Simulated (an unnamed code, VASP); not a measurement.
ZnS in VASP and in the unnamed code

```xyz
8
Lattice="5.3890 0.0000 0.0000 0.0000 -5.3890 0.0000 0.0000 0.0000 -5.3890" Properties=species:S:1:pos:R:3 pbc="T T T"
Zn   -0.1061    0.1061    0.0000
Zn    2.6945   -2.6945    0.0000
Zn    2.6945    0.0000   -2.6945
Zn    0.0000   -2.6945   -2.6945
S     4.0418   -4.0418   -4.0418
S     1.3473   -1.3473   -4.0418
S     1.3473   -4.0418   -1.3473
S     4.0418   -1.3473   -1.3473
```

Alike in both runs: task single point; functional r2SCAN; k mesh 4 × 4 × 4; occupations gaussian, width 0.05 eV; no spin polarisation.

|  | VASP | unnamed code |
| --- | --- | --- |
| version | VASP 6.6.1 | unnamed code |
| potentials or method | VASP PAW PBE potentials, release 64 (Zn, S) | scalar-relativistic, plane waves, PAW |
| plane-wave cutoff (eV) | 520 | 500 |
| valence electrons in the cell | 72 | 72 |

```tsv
	VASP	unnamed code	unnamed code less VASP
gap on the k mesh at the Fermi level (eV)	2.67	2.66	-0.010
least direct gap on the mesh (eV)	2.67	2.66	-0.010
pressure (GPa)	0.3	0.2	-0.07
traceless stress, the component that is largest in VASP (GPa)	-0.65	-0.65	0.000
rms of the force components (eV/Å)	0.292	0.287	-0.0043
```

VASP's potentials were made for PBE, not for r2SCAN. Atom by atom the forces differ by 0.005 eV/Å (rms over components).

Time and hardware:

- unnamed code: 34 s of wall time on 1 thread of an Intel Xeon at 2.7 GHz, started by `dft run input.yaml --threads 1 --pin off --max-ram 2560MiB --backend cpu --events-out ev --progress --plain --runs-dir out`.

Each time is that of a single run on a shared host, so it is rough. A time includes anything else that the run computed. The unnamed code was a development build.
